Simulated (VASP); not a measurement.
# SiGe (P6_3mc) in VASP: notebook

Runs on SiGe. Level: HSE06. Tasks: single point.

Everything below comes from runs of VASP 6.6.1. Logs are shortened: lines on timing, memory, paths and dates and some standing lists are left out, and cuts for length are marked.

## (1) The cell of the first run

It takes space group P6_3mc (No. 186, hexagonal). The conventional cell has a = 3.906 Å, b = 3.906 Å, c = 6.545 Å, α = 90.00°, β = 90.00°, γ = 120.00°. Ge (site symmetry 3m) has 4 Si at 2.40 to 2.44 Å within 3.2 Å. Within 3.2 Å of Si (site symmetry 3m) lie 4 Ge at 2.40 to 2.44 Å.

## (2) Single point, HSE06 (uniaxial z strain +1.5%)

Contents of POSCAR:

```
SiGe
1.0
    3.9064373030      0.0000000000      0.0000000000
   -1.9532186515      3.3830739427      0.0000000000
    0.0000000000      0.0000000000      6.5445281949
Ge Si
2 2
Direct
    0.3333333333      0.6666666667      0.0012193843
    0.6666666667      0.3333333333      0.5012193843
    0.3333333333      0.6666666667      0.3737806157
    0.6666666667      0.3333333333      0.8737806157
```

Contents of INCAR.step1:

```
PREC = Accurate
ENCUT = 520
EDIFF = 1E-5
ISMEAR = 0
SIGMA = 0.01
LREAL = False
LASPH = True
NELM = 100
ALGO = Normal
ISIF = 2
LWAVE = True
LCHARG = False
GGA = PE
NBANDS = 26
KPAR = 4
```

Contents of INCAR.step2:

```
PREC = Accurate
ENCUT = 520
EDIFF = 1E-6
ISMEAR = 0
SIGMA = 0.01
LREAL = False
LASPH = True
NELM = 100
ALGO = Normal
ISIF = 2
LWAVE = False
LCHARG = False
GGA = PE
LHFCALC = True
HFSCREEN = 0.2079
PRECFOCK = Normal
ISTART = 1
NBANDS = 26
KPAR = 4
```

Contents of KPOINTS:

```
Automatic mesh
0
Gamma
  6 6 4
```

Potentials or basis: VASP PAW PBE potentials, release 64 (Ge_d, Si).

Started as:

```console
$ cat potpaw_PBE.64/Ge_d/POTCAR potpaw_PBE.64/Si/POTCAR > POTCAR
$ cp INCAR.step1 INCAR
$ mpirun -np 4 vasp_std > vasp.out
$ cp INCAR.step2 INCAR
$ mpirun -np 4 vasp_std > vasp.out
```

OUTCAR:

```text
PREC = Accurate
   ENCUT = 520
   EDIFF = 1E-6
   ISMEAR = 0
   LREAL = False
   LASPH = True
   NELM = 100
   ISIF = 2
   GGA = PE
   LHFCALC = True
   HFSCREEN = 0.2079
   PRECFOCK = Normal
   ISTART = 1

 ion  position               nearest neighbor table
   1  0.333  0.667  0.001-   4 2.40   4 2.40   4 2.40   3 2.44
   2  0.667  0.333  0.501-   3 2.40   3 2.40   3 2.40   4 2.44
   3  0.333  0.667  0.374-   2 2.40   2 2.40   2 2.40   1 2.44
   4  0.667  0.333  0.874-   1 2.40   1 2.40   1 2.40   2 2.44

  LATTYP: Found a hexagonal cell.
 ALAT       =     3.9064373030
 C/A-ratio  =     1.6753188871

  Lattice vectors:

 A1 = (   3.9064373030,   0.0000000000,   0.0000000000)
 A2 = (  -1.9532186515,   3.3830739427,   0.0000000000)
 A3 = (   0.0000000000,   0.0000000000,   6.5445281949)

Analysis of symmetry for initial positions (statically):
=====================================================================
 Subroutine PRICEL returns:
 Original cell was already a primitive cell.

 Routine SETGRP: Setting up the symmetry group for a
 hexagonal supercell.

 Subroutine GETGRP returns: Found 12 space group operations
 (whereof  6 operations were pure point group operations)
 out of a pool of 24 trial point group operations.

The static configuration has the point symmetry C_3v.
 The point group associated with its full space group is C_6v.

Analysis of symmetry for dynamics (positions and initial velocities):
=====================================================================
 Subroutine PRICEL returns:
 Original cell was already a primitive cell.

 Routine SETGRP: Setting up the symmetry group for a
 hexagonal supercell.

 Subroutine GETGRP returns: Found 12 space group operations
 (whereof  6 operations were pure point group operations)
 out of a pool of 24 trial point group operations.

The dynamic configuration has the point symmetry C_3v.
 The point group associated with its full space group is C_6v.

 Subroutine INISYM returns: Found 12 space group operations
 (whereof  6 operations are pure point group operations),
 and found     1 'primitive' translations

----------------------------------------------------------------------------------------

                                     Primitive cell

  volume of cell :      86.4910

  direct lattice vectors                    reciprocal lattice vectors
     3.906437303  0.000000000  0.000000000     0.255987725  0.147794582  0.000000000
    -1.953218652  3.383073943  0.000000000     0.000000000  0.295589164  0.000000000
     0.000000000  0.000000000  6.544528195     0.000000000  0.000000000  0.152799403

  length of vectors
     3.906437303  3.906437303  6.544528195     0.295589164  0.295589164  0.152799403

  position of ions in fractional coordinates (direct lattice)
     0.333333333  0.666666667  0.001219384
     0.666666667  0.333333333  0.501219384
     0.333333333  0.666666667  0.373780616
     0.666666667  0.333333333  0.873780616

  ion indices of the primitive-cell ions
   primitive index   ion index
                 1           1
                 2           2
                 3           3
                 4           4

----------------------------------------------------------------------------------------

 KPOINTS: Automatic mesh

Automatic generation of k-mesh.
 Grid dimensions read from file:
 generate k-points for:    6    6    4

 Generating k-lattice:

  Cartesian coordinates                     Fractional coordinates (reciprocal lattice)
     0.042664621  0.024632430  0.000000000     0.166666667  0.000000000  0.000000000
     0.000000000  0.049264861  0.000000000     0.000000000  0.166666667  0.000000000
     0.000000000  0.000000000  0.038199851     0.000000000  0.000000000  0.250000000

  Length of vectors
     0.049264861  0.049264861  0.038199851

  Shift w.r.t. Gamma in fractional coordinates (k-lattice)
     0.000000000  0.000000000  0.000000000

 Subroutine IBZKPT returns following result:
 ===========================================

 Found     21 irreducible k-points:

 Following reciprocal coordinates:
            Coordinates               Weight
  0.000000  0.000000  0.000000      1.000000
  0.166667  0.000000  0.000000      6.000000
  0.333333 -0.000000  0.000000      6.000000
  0.500000  0.000000  0.000000      3.000000
  0.166667  0.166667  0.000000      6.000000
  0.333333  0.166667  0.000000     12.000000
[... 13 lines left out ...]
  0.333333  0.166667  0.500000     12.000000
  0.333333  0.333333  0.500000      2.000000
   k-points           NKPTS =     21   k-points in BZ     NKDIM =    144   number of bands    NBANDS=     26
   number of dos      NEDOS =    301   number of ions     NIONS =      4
   total plane-waves  NPLWV =  45000
   dimension x,y,z NGX =    30 NGY =   30 NGZ =   50
   dimension x,y,z NGXF=    60 NGYF=   60 NGZF=  100
   ions per type =               2   2
   NGX,Y,Z   is equivalent  to a cutoff of  12.77, 12.77, 12.70 a.u.
   NGXF,Y,Z  is equivalent  to a cutoff of  25.53, 25.53, 25.40 a.u.
 SYSTEM =  unknown system
   PREC   = accura    normal or accurate (medium, high low for compatibility)
   ISTART =      1    job   : 0-new  1-cont  2-samecut
   ICHARG =      0    charge: 1-file 2-atom 10-const
   ISPIN  =      1    spin polarized calculation?
   LNONCOLLINEAR =      F non collinear calculations
   LSORBIT =      F    spin-orbit coupling
   LASPH  =      T    aspherical Exc in radial PAW
   ENCUT  =  520.0 eV  38.22 Ry    6.18 a.u.   7.26  7.26 12.17*2*pi/ulx,y,z
   NELM   =    100;   NELMIN=  2; NELMDL=  0     # of ELM steps
   EDIFF  = 0.1E-05   stopping-criterion for ELM
   LREAL  =      F    real-space projection
   EDIFFG = 0.1E-04   stopping-criterion for IOM
   NSW    =      0    number of steps for IOM
   IBRION =     -1    ionic relax: 0-MD 1-quasi-New 2-CG
   NFREE  =      0    steps in history (QN), initial steepest desc. (CG)
   ISIF   =      2    stress and relaxation
   ISYM   =      3    0-nonsym 1-usesym 2-fastsym
   POTIM  = 0.5000    time-step for ionic-motion
   TEBEG  =    0.0;   TEEND  =   0.0 temperature during run
   PSTRESS=    0.0 pullay stress
   NELECT =      36.0000    total number of electrons
   NUPDOWN=      -1.0000    fix difference up-down
   EMIN   =  10.00;   EMAX   =-10.00  energy-range for DOS
   EFERMI =   0.00;   METHOD = LEGACY
   ISMEAR =     0;   SIGMA  =   0.01  broadening in eV -4-tet -1-fermi 0-gaus
   EFERMI_NEDOS =   21; number of points for ismear=-14 and -15
   IALGO  =     38    algorithm
   IMIX   =      1    mixing-type and parameters
     AMIX     =   0.40;   BMIX     =  1.00
     AMIX_MAG =   1.60;   BMIX_MAG =  1.00
  volume/ion in A,a.u.               =      21.62       145.92
  Fermi-wavevector in a.u.,A,eV,Ry     =   1.222321  2.309853 20.328053  1.494070
  Thomas-Fermi vector in A             =   2.357472
   LORBIT       =      0    0 simple, 1 ext, 2 COOP (PROOUT), +10 PAW based schemes
   GGA     = PE    functional components
   LHFCALC =     T    Hartree Fock is set to
   PRECFOCK=normal    Normal, Fast or Accurate (Low or Medium for compatibility)
   ENCUT4O =  -1.0   cutoff for four orbital integrals eV
   NKREDX  =     1    reduce k-point grid by
   NKREDY  =     1    reduce k-point grid by
   NKREDZ  =     1    reduce k-point grid by
   AEXX    =    0.2500 exact exchange contribution
   HFSCREEN=    0.2079 screening length (either q_TF or 0.3 A-1)
   HFSCREENC=   0.2079 screening length for correlation (either q_TF or 0.3 A-1)
   ENCUTFOCK=  -1.0 apply spherical cutoff to Coloumb kernel
   IVDW    =     0    specifies the selected vdW correction
   LEPSILON=     F    determine dielectric tensor
   LRPA    =     F    only Hartree local field effects (RPA)
 non-spin polarized calculation
 Gauss-broadening in eV      SIGMA  =   0.01
  energy-cutoff  :      520.00
  volume of cell :       86.49
 maximum number of plane-waves:      2352
 NGX is ok and might be reduce to    30

 number of electron      36.0000010 magnetization

 Free energy of the ion-electron system (eV)
  ---------------------------------------------------
  ext. energy  EPLUGINS =         0.00000000
  ---------------------------------------------------
  free energy    TOTEN  =       -23.07724868 eV

  energy without entropy =      -23.07724868  energy(sigma->0) =      -23.07724868

 E-fermi :   5.2964     XC(G=0):  -8.0065

 val. band max:        5.1678171939   @ k =   0.0000   0.0000   0.0000
 cond. band min:       6.2221373441   @ k =   0.5000   0.0000   0.0000
 fundamental gap:      1.0543201502
 Fermi energy:         5.2963803051

 k-point     1 :       0.0000    0.0000    0.0000
  band No.  band energies     occupation
      1     -22.5315      2.00000
      2     -22.5309      2.00000
      3     -22.5267      2.00000
      4     -22.5267      2.00000
      5     -22.5239      2.00000
      6     -22.5239      2.00000
[... 18 lines left out ...]
     25      10.2654      0.00000
     26      12.6068      0.00000

 k-point     2 :       0.1667    0.0000    0.0000
  band No.  band energies     occupation
      1     -22.5311      2.00000
      2     -22.5301      2.00000
      3     -22.5272      2.00000
      4     -22.5256      2.00000
      5     -22.5234      2.00000
      6     -22.5225      2.00000
[... 18 lines left out ...]
     25      11.2548      0.00000
     26      11.4709      0.00000

 k-point     3 :       0.3333   -0.0000    0.0000
  band No.  band energies     occupation
      1     -22.5324      2.00000
      2     -22.5284      2.00000
      3     -22.5274      2.00000
      4     -22.5238      2.00000
      5     -22.5216      2.00000
      6     -22.5199      2.00000
[... 485 lines left out ...]
 k-point    20 :       0.3333    0.1667    0.5000
  band No.  band energies     occupation
      1     -22.5310      2.00000
      2     -22.5310      2.00000
      3     -22.5230      2.00000
      4     -22.5230      2.00000
      5     -22.5212      2.00000
      6     -22.5212      2.00000
[... 18 lines left out ...]
     25      12.9592      0.00000
     26      12.9592      0.00000

 k-point    21 :       0.3333    0.3333    0.5000
  band No.  band energies     occupation
      1     -22.5301      2.00000
      2     -22.5301      2.00000
      3     -22.5221      2.00000
      4     -22.5221      2.00000
      5     -22.5220      2.00000
      6     -22.5220      2.00000
[... 18 lines left out ...]
     25      12.8552      0.00000
     26      12.8555      0.00000

------------------------ aborting loop because EDIFF is reached ----------------------------------------

  FORCE on cell =-STRESS in cart. coord.  units (eV):
  Direction    XX          YY          ZZ          XY          YZ          ZX
  --------------------------------------------------------------------------------------
  -------------------------------------------------------------------------------------
  Total       -0.1381931     -0.1381931     -1.5946786      0.0000000      0.0000000      0.0000000
  in kB       -2.5599191     -2.5599191    -29.5401754      0.0000000      0.0000000      0.0000000
  external PRESSURE =     -11.5533379 kB  Pullay stress =       0.0000000 kB

 VOLUME and BASIS-vectors are now :
 -----------------------------------------------------------------------------
  energy-cutoff  :      520.00
  volume of cell :       86.49
      direct lattice vectors                 reciprocal lattice vectors
     3.906437303  0.000000000  0.000000000     0.255987725  0.147794582  0.000000000
    -1.953218652  3.383073943  0.000000000     0.000000000  0.295589164  0.000000000
     0.000000000  0.000000000  6.544528195     0.000000000  0.000000000  0.152799403

 POSITION                                       TOTAL-FORCE (eV/Angst)
 -----------------------------------------------------------------------------------
     -0.00000      2.25538      0.00798         0.000000      0.000000     -0.011836
      1.95322      1.12769      3.28024        -0.000000     -0.000000     -0.011836
     -0.00000      2.25538      2.44622         0.000000      0.000000      0.011836
      1.95322      1.12769      5.71848         0.000000     -0.000000      0.011836
 -----------------------------------------------------------------------------------
    total drift:                                0.000000      0.000004     -0.001948

  FREE ENERGIE OF THE ION-ELECTRON SYSTEM (eV)
  ---------------------------------------------------
  free  energy   TOTEN  =       -23.0772486798 eV

  energy  without entropy=      -23.0772486798  energy(sigma->0) =      -23.07724868
```

Run time: 31 min. Hardware: 4 MPI ranks of Intel Xeon 6975P-C (Granite Rapids), shared host; peak memory 0.36 GiB.

Results:

```yaml
Free_energy: -23.0772 eV
Pressure: -1.2 GPa
Largest_force: 0.012 eV/Å
Band_gap_on_the_k_mesh: 1.05 eV (least direct gap 1.21 eV)
```

Forces in eV/Å, atoms in the order of the input:
```
Ge   0.000  0.000 -0.012
Ge   0.000  0.000 -0.012
Si   0.000  0.000  0.012
Si   0.000  0.000  0.012
```

Caveat: the cell differs from its parent crystal (uniaxial z strain +1.5%); the structure was generated, so it needn't be the stable form of SiGe; the PAW data sets were made with another functional, which shifts forces and pressure a little. A k mesh can miss the band edges.

## (3) Single point, HSE06 (epitaxial xy strain +3.0%)

Contents of POSCAR:

```
SiGe
1.0
    4.0236304221      0.0000000000      0.0000000000
   -2.0118152110      3.4845661610      0.0000000000
    0.0000000000      0.0000000000      6.4061394587
Ge Si
2 2
Direct
    0.3333333333      0.6666666667     -0.0016269157
    0.6666666667      0.3333333333      0.4983730843
    0.3333333333      0.6666666667      0.3766269157
    0.6666666667      0.3333333333      0.8766269157
```

Contents of INCAR.step1:

```
SYSTEM = SiGe
PREC = Accurate ; ENCUT = 520
EDIFF = 1E-5 ; ISMEAR = -1
SIGMA = 0.02 ; LREAL = .False.
LASPH = .True. ; NELM = 60
ALGO = Normal ; ISIF = 2
LWAVE = .True. ; LCHARG = .False.
GGA = PE ; NBANDS = 26
KPAR = 4
```

Contents of INCAR.step2:

```
SYSTEM = SiGe
PREC = Accurate ; ENCUT = 520
EDIFF = 1E-7 ; ISMEAR = -1
SIGMA = 0.02 ; LREAL = .False.
LASPH = .True. ; NELM = 60
ALGO = Normal ; ISIF = 2
LWAVE = .False. ; LCHARG = .False.
GGA = PE ; LHFCALC = .True.
HFSCREEN = 0.2079 ; PRECFOCK = Normal
ISTART = 1 ; NBANDS = 26
KPAR = 4
```

Contents of KPOINTS:

```
regular mesh
0
Gamma
  6 6 4
  0 0 0
```

Potentials or basis: VASP PAW PBE potentials, release 64 (Ge_d, Si).

Started as:

```console
$ cat potpaw_PBE.64/Ge_d/POTCAR potpaw_PBE.64/Si/POTCAR > POTCAR
$ cp INCAR.step1 INCAR
$ mpirun -np 4 vasp_std > vasp.out
$ cp INCAR.step2 INCAR
$ mpirun -np 4 vasp_std > vasp.out
```

It took 34 min on 4 MPI ranks of Intel Xeon 6975P-C (Granite Rapids), shared host; peak memory 0.36 GiB.

Results (log left out):

| Property | Result |
| --- | --- |
| Free energy | -22.9953 eV |
| Pressure | -3.9 GPa |
| Largest force | 0.020 eV/Å |
| Band gap on the k mesh | 0.53 eV |

Forces in eV/Å, atoms in the order of the input:
```
Ge   0.000  0.000 -0.020
Ge   0.000  0.000 -0.020
Si   0.000  0.000  0.020
Si   0.000  0.000  0.020
```

Stress tensor (GPa, compression positive):
```
-5.76  0.00  0.00
 0.00 -5.76  0.00
 0.00  0.00 -0.11
```

Levels at points of the mesh, in eV from the valence-band top:
| k point | band 15 | band 16 | band 17 | band 18 | band 19 | band 20 | band 21 | band 22 |
| --- | --- | --- | --- | --- | --- | --- | --- | --- |
| (0.00, 0.00, 0.00) | -1.78 | -0.09 | 0.00 | 0.00 | 0.53 | 2.01 | 2.63 | 2.63 |
| (0.50, 0.00, 0.00) | -4.83 | -3.35 | -2.93 | -1.50 | 0.91 | 2.70 | 4.10 | 4.17 |
| (0.00, 0.00, 0.50) | -1.08 | -1.08 | -1.08 | -1.08 | 1.47 | 1.47 | 3.77 | 3.77 |
| (0.50, 0.00, 0.50) | -2.61 | -2.61 | -2.43 | -2.43 | 1.34 | 1.34 | 2.65 | 2.65 |

Caveat: the cell differs from its parent crystal (epitaxial xy strain +3.0%); the stress differs along the axes, from -6 to -0 GPa; the structure was generated, so it needn't be the stable form of SiGe; the PAW data sets were made with another functional, which shifts forces and pressure a little. A k mesh can miss the band edges.
